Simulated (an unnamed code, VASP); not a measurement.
# Two plane-wave programs on B

```xyz
4
Lattice="2.3344 0.0000 0.0000 -1.1672 2.0217 0.0000 0.0000 0.0000 5.4663" Properties=species:S:1:pos:R:3 pbc="T T T"
B     0.0000    0.0000    0.0000
B     0.0000    0.0000    2.7331
B     0.0000    1.3478    4.0997
B     1.1672    0.6739    1.3666
```

Alike in both runs: task relaxation of cell and atoms; functional PBE; k mesh 24 × 24 × 8; occupations gaussian, width 0.1 eV; no spin polarisation.

```csv
,VASP,unnamed code
version,VASP 6.6.1,unnamed code
potentials or method,"VASP PAW PBE potentials, release 64 (B)","scalar-relativistic, plane waves, PAW"
plane-wave cutoff (eV),600,420
valence electrons in the cell,12,12
```

|  | VASP | unnamed code | unnamed code less VASP |
| --- | --- | --- | --- |
| gap on the k mesh at the Fermi level, each at its own relaxed structure (eV) | none | none | - |
| relaxed volume (Å³/atom) | 6.45 | 6.45 | 0.000 |
| relaxed length of the cell vector where the two differ most in proportion (Å) | 2.334 | 2.334 | 0.0000 |

A gap of «none» marks a metal or a gap that the smearing closes.

Noted on VASP's run: the relaxation stopped at its first step, so nothing moved.
